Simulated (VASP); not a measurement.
# KZnCd (P4/nmm) in VASP: single point with PBE

Aim: the single point of KZnCd with PBE.

Program: VASP 6.6.1. These are calculated values, not measurements. Logs are shortened: lines on timing, memory, paths and dates and some standing lists are left out, and cuts for length are marked.

**1. The cell of the first run**

The structure is tetragonal, space group P4/nmm (No. 129). The conventional cell has a = 4.763 Å, b = 4.763 Å, c = 8.034 Å, α = 90.00°, β = 90.00°, γ = 90.00°. Within 3.9 Å of Zn (site symmetry -4m2) lie 4 Cd at 2.97 Å and 4 Zn at 3.37 Å and 4 K at 3.67 Å. K (site symmetry 4mm) has 6 Cd at 3.47 to 4.56 Å and 4 Zn at 3.67 Å and 8 K at 4.17 to 4.76 Å within 4.8 Å. Cd (site symmetry 4mm) has 4 Zn at 2.97 Å and 5 K at 3.47 to 3.52 Å within 3.9 Å.

**2. Single point, PBE**

Input file INCAR:

```
SYSTEM = KZnCd
PREC = Accurate
ENCUT = 500
EDIFF = 1E-6
ISMEAR = -1
SIGMA = 0.0241
LREAL = .FALSE.
LASPH = .TRUE.
NELM = 120
ALGO = Normal
ISIF = 2
LWAVE = .FALSE.
LCHARG = .FALSE.
GGA = PE
NBANDS = 42
GGA_COMPAT = .FALSE.
```

Input file KPOINTS:

```
Automatic mesh
0
G
  7 7 4
  0 0 0
```

Input file POSCAR:

```
KZnCd
1.0
    4.7626890000      0.0000000000      0.0000000000
    0.0000000000      4.7626890000      0.0000000000
    0.0000000000      0.0000000000      8.0343570000
Zn K Cd
2 2 2
Direct
    0.7500000000      0.2500000000      0.5000000000
    0.2500000000      0.7500000000      0.5000000000
    0.2500000000      0.2500000000      0.1530000000
    0.7500000000      0.7500000000      0.8470000000
    0.2500000000      0.2500000000      0.7210000000
    0.7500000000      0.7500000000      0.2790000000
```

Potentials or basis: VASP PAW PBE potentials, release 64 (Zn, K_sv, Cd).

Command:

```sh
cat potpaw_PBE.64/Zn/POTCAR potpaw_PBE.64/K_sv/POTCAR potpaw_PBE.64/Cd/POTCAR > POTCAR
mpirun -np 1 vasp_std > vasp.out
```

OUTCAR:

```text
SYSTEM = KZnCd
   PREC = Accurate
   ENCUT = 500
   EDIFF = 1E-6
   ISMEAR = -1
   LREAL = .FALSE.
   LASPH = .TRUE.
   NELM = 120
   ISIF = 2
   GGA = PE

 ion  position               nearest neighbor table
   1  0.750  0.250  0.500-   5 2.97   6 2.97   6 2.97   5 2.97
   2  0.250  0.750  0.500-   5 2.97   6 2.97   5 2.97   6 2.97
   3  0.250  0.250  0.153-   5 3.47   6 3.52   6 3.52   6 3.52   6 3.52
   4  0.750  0.750  0.847-   6 3.47   5 3.52   5 3.52   5 3.52   5 3.52
   5  0.250  0.250  0.721-   1 2.97   2 2.97   2 2.97   1 2.97   3 3.47   4 3.52   4 3.52   4 3.52
                             4 3.52
   6  0.750  0.750  0.279-   1 2.97   2 2.97   1 2.97   2 2.97   4 3.47   3 3.52   3 3.52   3 3.52
                             3 3.52

  LATTYP: Found a simple tetragonal cell.
 ALAT       =     4.7626890000
 C/A-ratio  =     1.6869371483

  Lattice vectors:

 A1 = (   4.7626890000,   0.0000000000,   0.0000000000)
 A2 = (   0.0000000000,   4.7626890000,   0.0000000000)
 A3 = (   0.0000000000,   0.0000000000,   8.0343570000)

Analysis of symmetry for initial positions (statically):
=====================================================================
 Subroutine PRICEL returns:
 Original cell was already a primitive cell.

 Routine SETGRP: Setting up the symmetry group for a
 simple tetragonal supercell.

 Subroutine GETGRP returns: Found 16 space group operations
 (whereof  4 operations were pure point group operations)
 out of a pool of 16 trial point group operations.

The static configuration has the point symmetry C_2h.
 The point group associated with its full space group is D_4h.

Analysis of symmetry for dynamics (positions and initial velocities):
=====================================================================
 Subroutine PRICEL returns:
 Original cell was already a primitive cell.

 Routine SETGRP: Setting up the symmetry group for a
 simple tetragonal supercell.

 Subroutine GETGRP returns: Found 16 space group operations
 (whereof  4 operations were pure point group operations)
 out of a pool of 16 trial point group operations.

The dynamic configuration has the point symmetry C_2h.
 The point group associated with its full space group is D_4h.

 Subroutine INISYM returns: Found 16 space group operations
 (whereof  4 operations are pure point group operations),
 and found     1 'primitive' translations

----------------------------------------------------------------------------------------

                                     Primitive cell

  volume of cell :     182.2450

  direct lattice vectors                    reciprocal lattice vectors
     4.762689000  0.000000000  0.000000000     0.209965421  0.000000000  0.000000000
     0.000000000  4.762689000  0.000000000     0.000000000  0.209965421  0.000000000
     0.000000000  0.000000000  8.034357000     0.000000000  0.000000000  0.124465467

  length of vectors
     4.762689000  4.762689000  8.034357000     0.209965421  0.209965421  0.124465467

  position of ions in fractional coordinates (direct lattice)
     0.750000000  0.250000000  0.500000000
     0.250000000  0.750000000  0.500000000
     0.250000000  0.250000000  0.153000000
     0.750000000  0.750000000  0.847000000
     0.250000000  0.250000000  0.721000000
     0.750000000  0.750000000  0.279000000

  ion indices of the primitive-cell ions
   primitive index   ion index
                 1           1
                 2           2
                 3           3
                 4           4
                 5           5
                 6           6

----------------------------------------------------------------------------------------

 KPOINTS: Automatic mesh

Automatic generation of k-mesh.
 Grid dimensions read from file:
 generate k-points for:    7    7    4

 Generating k-lattice:

  Cartesian coordinates                     Fractional coordinates (reciprocal lattice)
     0.029995060  0.000000000  0.000000000     0.142857143  0.000000000  0.000000000
     0.000000000  0.029995060  0.000000000     0.000000000  0.142857143  0.000000000
     0.000000000  0.000000000  0.031116367     0.000000000  0.000000000  0.250000000

  Length of vectors
     0.029995060  0.029995060  0.031116367

  Shift w.r.t. Gamma in fractional coordinates (k-lattice)
     0.000000000  0.000000000  0.000000000

 Subroutine IBZKPT returns following result:
 ===========================================

 Found     30 irreducible k-points:

 Following reciprocal coordinates:
            Coordinates               Weight
  0.000000  0.000000  0.000000      1.000000
  0.142857  0.000000  0.000000      4.000000
  0.285714  0.000000  0.000000      4.000000
  0.428571  0.000000  0.000000      4.000000
  0.142857  0.142857  0.000000      4.000000
  0.285714  0.142857  0.000000      8.000000
[... 16 lines left out ...]
  0.285714  0.000000  0.500000      4.000000
  0.428571  0.000000  0.500000      4.000000
 [... further k-points ...]
   k-points           NKPTS =     30   k-points in BZ     NKDIM =     30   number of bands    NBANDS=     42
   number of dos      NEDOS =    301   number of ions     NIONS =      6
   total plane-waves  NPLWV =  77760
   dimension x,y,z NGX =    36 NGY =   36 NGZ =   60
   dimension x,y,z NGXF=    72 NGYF=   72 NGZF=  120
   ions per type =               2   2   2
   NGX,Y,Z   is equivalent  to a cutoff of  12.57, 12.57, 12.42 a.u.
   NGXF,Y,Z  is equivalent  to a cutoff of  25.13, 25.13, 24.83 a.u.
 SYSTEM =  KZnCd
   PREC   = accura    normal or accurate (medium, high low for compatibility)
   ISTART =      0    job   : 0-new  1-cont  2-samecut
   ICHARG =      2    charge: 1-file 2-atom 10-const
   ISPIN  =      1    spin polarized calculation?
   LNONCOLLINEAR =      F non collinear calculations
   LSORBIT =      F    spin-orbit coupling
   LASPH  =      T    aspherical Exc in radial PAW
   ENCUT  =  500.0 eV  36.75 Ry    6.06 a.u.   8.68  8.68 14.65*2*pi/ulx,y,z
   NELM   =    120;   NELMIN=  2; NELMDL= -5     # of ELM steps
   EDIFF  = 0.1E-05   stopping-criterion for ELM
   LREAL  =      F    real-space projection
   EDIFFG = 0.1E-04   stopping-criterion for IOM
   NSW    =      0    number of steps for IOM
   IBRION =     -1    ionic relax: 0-MD 1-quasi-New 2-CG
   NFREE  =      0    steps in history (QN), initial steepest desc. (CG)
   ISIF   =      2    stress and relaxation
   ISYM   =      2    0-nonsym 1-usesym 2-fastsym
   POTIM  = 0.5000    time-step for ionic-motion
   TEBEG  =    0.0;   TEEND  =   0.0 temperature during run
   PSTRESS=    0.0 pullay stress
   NELECT =      66.0000    total number of electrons
   NUPDOWN=      -1.0000    fix difference up-down
   EMIN   =  10.00;   EMAX   =-10.00  energy-range for DOS
   EFERMI =   0.00;   METHOD = LEGACY
   ISMEAR =    -1;   SIGMA  =   0.02  broadening in eV -4-tet -1-fermi 0-gaus
   EFERMI_NEDOS =   21; number of points for ismear=-14 and -15
   IALGO  =     38    algorithm
   IMIX   =      4    mixing-type and parameters
     AMIX     =   0.40;   BMIX     =  1.00
     AMIX_MAG =   1.60;   BMIX_MAG =  1.00
  volume/ion in A,a.u.               =      30.37       204.97
  Fermi-wavevector in a.u.,A,eV,Ry     =   1.166911  2.205141 18.526789  1.361681
  Thomas-Fermi vector in A             =   2.303418
   LORBIT       =      0    0 simple, 1 ext, 2 COOP (PROOUT), +10 PAW based schemes
   GGA     = PE    functional components
   LHFCALC =     F    Hartree Fock is set to
   AEXX    =    0.0000 exact exchange contribution
   IVDW    =     0    specifies the selected vdW correction
   LEPSILON=     F    determine dielectric tensor
   LRPA    =     F    only Hartree local field effects (RPA)
 non-spin polarized calculation
  energy-cutoff  :      500.00
  volume of cell :      182.24
 maximum number of plane-waves:      4654
 NGX is ok and might be reduce to    36

 number of electron      66.0000084 magnetization

 Free energy of the ion-electron system (eV)
  ---------------------------------------------------
  ext. energy  EPLUGINS =         0.00000000
  ---------------------------------------------------
  free energy    TOTEN  =        -5.55321142 eV

  energy without entropy =       -5.54717466  energy(sigma->0) =       -5.55019304

 E-fermi :   1.1082     XC(G=0):  -8.5193

 val. band max:        1.0831411312   @ k =   0.4286   0.2857   0.0000
 cond. band min:       1.1499800410   @ k =   0.4286   0.4286   0.0000
 fundamental gap:      0.0668389099
 Fermi energy:         1.1082381944

 k-point     1 :       0.0000    0.0000    0.0000
  band No.  band energies     occupation
      1     -30.0669      2.00000
      2     -30.0529      2.00000
      3     -13.6190      2.00000
      4     -13.6091      2.00000
      5     -13.6091      2.00000
      6     -13.5481      2.00000
[... 34 lines left out ...]
     41       5.0886      0.00000
     42       5.4012      0.00000

 k-point     2 :       0.1429    0.0000    0.0000
  band No.  band energies     occupation
      1     -30.0659      2.00000
      2     -30.0534      2.00000
      3     -13.6217      2.00000
      4     -13.6202      2.00000
      5     -13.6058      2.00000
      6     -13.5509      2.00000
[... 34 lines left out ...]
     41       5.2737      0.00000
     42       5.7457      0.00000

 k-point     3 :       0.2857    0.0000    0.0000
  band No.  band energies     occupation
      1     -30.0635      2.00000
      2     -30.0548      2.00000
      3     -13.6432      2.00000
      4     -13.6302      2.00000
      5     -13.5965      2.00000
      6     -13.5566      2.00000
[... 34 lines left out ...]
     41       5.5840      0.00000
     42       5.7850      0.00000

 k-point     4 :       0.4286    0.0000    0.0000
  band No.  band energies     occupation
      1     -30.0602      2.00000
      2     -30.0571      2.00000
      3     -13.6543      2.00000
      4     -13.6475      2.00000
      5     -13.5834      2.00000
      6     -13.5691      2.00000
[... 844 lines left out ...]
     41       5.6149      0.00000
     42       5.9325      0.00000

 k-point    23 :       0.2857    0.0000    0.5000
  band No.  band energies     occupation
      1     -30.0634      2.00000
      2     -30.0548      2.00000
      3     -13.6452      2.00000
      4     -13.6308      2.00000
      5     -13.5965      2.00000
      6     -13.5566      2.00000
[... 34 lines left out ...]
     41       5.7167      0.00000
     42       5.8206      0.00000

 k-point    24 :       0.4286    0.0000    0.5000
  band No.  band energies     occupation
      1     -30.0602      2.00000
      2     -30.0571      2.00000
      3     -13.6565      2.00000
      4     -13.6494      2.00000
      5     -13.5834      2.00000
      6     -13.5691      2.00000
[... 34 lines left out ...]
     41       5.5222      0.00000
     42       5.6770      0.00000

 [... further k-points ...]

------------------------ aborting loop because EDIFF is reached ----------------------------------------

  FORCE on cell =-STRESS in cart. coord.  units (eV):
  Direction    XX          YY          ZZ          XY          YZ          ZX
  --------------------------------------------------------------------------------------
  -------------------------------------------------------------------------------------
  Total        0.3845166      0.3845166      0.1517187     -0.0000000      0.0000000      0.0000000
  in kB        3.3804155      3.3804155      1.3338106     -0.0000000      0.0000000      0.0000000
  external PRESSURE =       2.6982138 kB  Pullay stress =       0.0000000 kB

 VOLUME and BASIS-vectors are now :
 -----------------------------------------------------------------------------
  energy-cutoff  :      500.00
  volume of cell :      182.24
      direct lattice vectors                 reciprocal lattice vectors
     4.762689000  0.000000000  0.000000000     0.209965421  0.000000000  0.000000000
     0.000000000  4.762689000  0.000000000     0.000000000  0.209965421  0.000000000
     0.000000000  0.000000000  8.034357000     0.000000000  0.000000000  0.124465467

 POSITION                                       TOTAL-FORCE (eV/Angst)
 -----------------------------------------------------------------------------------
      3.57202      1.19067      4.01718         0.000000      0.000000      0.000000
      1.19067      3.57202      4.01718         0.000000     -0.000000      0.000000
      1.19067      1.19067      1.22926         0.000000      0.000000      0.205334
      3.57202      3.57202      6.80510        -0.000000     -0.000000     -0.205334
      1.19067      1.19067      5.79277        -0.000000     -0.000000     -0.677357
      3.57202      3.57202      2.24159        -0.000000      0.000000      0.677357
 -----------------------------------------------------------------------------------
    total drift:                                0.000000     -0.000000      0.000000

  FREE ENERGIE OF THE ION-ELECTRON SYSTEM (eV)
  ---------------------------------------------------
  free  energy   TOTEN  =        -5.5532114239 eV

  energy  without entropy=       -5.5471746603  energy(sigma->0) =       -5.55019304
```

Wall time 2.6 min (1 thread of Intel Xeon Platinum 8259CL at 2.50GHz (Skylake/Cascade Lake), shared host); peak memory 0.38 GiB.

What came out:

```yaml
Free_energy: -5.5532 eV
Pressure: 0.3 GPa
Largest_force: 0.677 eV/Å
Band_gap_on_the_k_mesh: zero (bands 33 and 34 overlap by 1.07 eV)
```

Forces on the atoms (eV/Å):
```
Zn   0.000  0.000  0.000
Zn   0.000  0.000  0.000
K    0.000  0.000  0.205
K    0.000  0.000 -0.205
Cd   0.000  0.000 -0.677
Cd   0.000  0.000  0.677
```

The gap in the log of VASP goes by the Fermi energy; the results here count the filled bands.